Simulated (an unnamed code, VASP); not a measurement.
## HgTe: VASP beside the unnamed code

File INCAR:

```
PREC     = Accurate       # precision mode
ENCUT    = 520            # plane-wave cutoff, eV
EDIFF    = 1E-7           # SCF threshold, eV
ISMEAR   = 0              # smearing method
SIGMA    = 0.1            # smearing width, eV
LREAL    = F              # projectors in reciprocal space
LASPH    = T              # aspherical terms in the spheres
NELM     = 60             # most SCF steps
ALGO     = Normal         # electronic algorithm
ISIF     = 2              # what is computed and relaxed
LWAVE    = F              # write WAVECAR
LCHARG   = T              # write CHGCAR
GGA      = PS             # functional
LELF     = T              # ELF
LVHAR    = T            
NBANDS   = 16             # bands
```

Contents of KPOINTS:

```
regular mesh
0
Gamma
  10 10 10
```

POSCAR

```
HgTe
1.0
    0.0000000000      3.0433610265      3.0944103975
    3.0264676542      0.0266786044      3.0677317932
    3.0264676542      3.0166824221      0.0266786044
Hg Te
1 1
Direct
    0.0219314269      0.0068608271     -0.0068608271
    0.4780685731      0.4931391729      0.5068608271
```

Input for the unnamed code:

```yaml
crystal:
  lattice:
    - [0.0, 3.0433610265, 3.0944103975]
    - [3.0264676542, 0.0266786044, 3.0677317932]
    - [3.0264676542, 3.0166824221, 0.0266786044]
  atoms:
    - { symbol: Hg, position: [0.0219314269, 0.0068608271, -0.0068608271] }
    - { symbol: Te, position: [0.4780685731, 0.4931391729, 0.5068608271] }
basis:
  ecutwfc: 420
kpoints:
  mp_grid: { grid: [10, 10, 10] }
hamiltonian:
  xc: pbesol
scf:
  occupations: { method: gaussian, width: 0.1 }
output:
  forces: true
  stress: true
  eigenvalues: true
```

Alike in both runs: task single point; functional PBEsol; k mesh 10 × 10 × 10; occupations gaussian, width 0.1 eV; no spin polarisation.

```csv
,VASP,unnamed code
version,VASP 6.6.1,unnamed code
potentials or method,"VASP PAW PBE potentials, release 64 (Hg, Te), cutoff 520 eV","scalar-relativistic, plane waves, PAW"
valence electrons in the cell,18,36
```

|  | VASP | unnamed code | unnamed code less VASP |
| --- | --- | --- | --- |
| gap on the k mesh at the Fermi level (eV) | none | none | - |
| pressure (GPa) | -1.1 | -1.2 | -0.18 |
| traceless stress, the component that is largest in VASP (GPa) | -0.55 | -0.55 | +0.003 |
| rms of the force components (eV/Å) | 0.216 | 0.211 | -0.0047 |

VASP's potentials were made for PBE, not for PBEsol. Atom by atom the forces differ by 0.005 eV/Å (rms over components). A gap of «none» marks a metal or a gap that the smearing closes. VASP's potentials hold 18 valence electrons a cell and the unnamed code's 36, so a difference there can come from the potentials and not from the codes.

Spin-orbit coupling is off throughout.

Run times:

|  | VASP | unnamed code |
| --- | --- | --- |
| wall time | not given | 50 s |
| run on | 1 core | 1 thread |
| processor | Intel Xeon 6975P-C | not recorded |
| launch command | `mpirun -np 1 vasp_std > vasp.out` | `dft run input.yaml --threads 1 --pin off --max-ram 1331MiB --backend cpu --events-out ev --progress --plain --runs-dir out` |

Each time is that of a single run on a shared host, so it is rough. A time includes anything else that the run computed. The unnamed code was a development build.
